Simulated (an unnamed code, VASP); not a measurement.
## One calculation of Mo2H5, two programs

```
H Mo
1.0
     3.60086    0.00000    0.00000
     0.00000    3.60086    0.00000
     0.00000    0.00000    7.85172
H Mo
5 2
Direct
  0.00000 0.00000 0.04157
  0.00000 0.00000 0.58227
  0.00000 0.00000 0.94570
  0.00000 0.50000 0.68393
  0.50000 0.00000 0.68393
  0.00000 0.50000 0.47242
  0.50000 0.00000 0.47242
```

Alike in both runs: task relaxation of cell and atoms; functional PBE; k mesh 10 × 10 × 6; occupations gaussian, width 0.1 eV; no spin polarisation.

```csv
,VASP,unnamed code
version,VASP 6.6.1,unnamed code
potentials or method,"VASP PAW PBE potentials, release 64 (H, Mo_sv)","scalar-relativistic, plane waves, PAW"
plane-wave cutoff (eV),600,420
valence electrons in the cell,33,33
```

The unnamed code gave:

| Item | Value |
| --- | --- |
| gap on the k mesh at the Fermi level, each at its own relaxed structure (eV) | none |
| relaxed volume (Å³/atom) | 15.19 |
| relaxed length of the cell vector where the two differ most in proportion (Å) | 8.122 |

Question: What did VASP give for the same quantities?

Answer: gap on the k mesh at the Fermi level, each at its own relaxed structure (eV): none; relaxed volume (Å³/atom): 14.74; relaxed length of the cell vector where the two differ most in proportion (Å): 7.867.

A gap of «none» marks a metal or a gap that the smearing closes.

Run times:

- unnamed code: 220 s of wall time on 1 thread of an Intel Xeon at 2.7 GHz, started by `dft run input.yaml --threads 1 --pin off --max-ram 2560MiB --backend cpu --events-out ev --progress --plain --runs-dir out`.

Each time is that of a single run on a host shared with other jobs, which can slow it. The unnamed code's time covers its whole relaxation, of 9 steps. The unnamed code was a development build. These times show the scale of the cost.
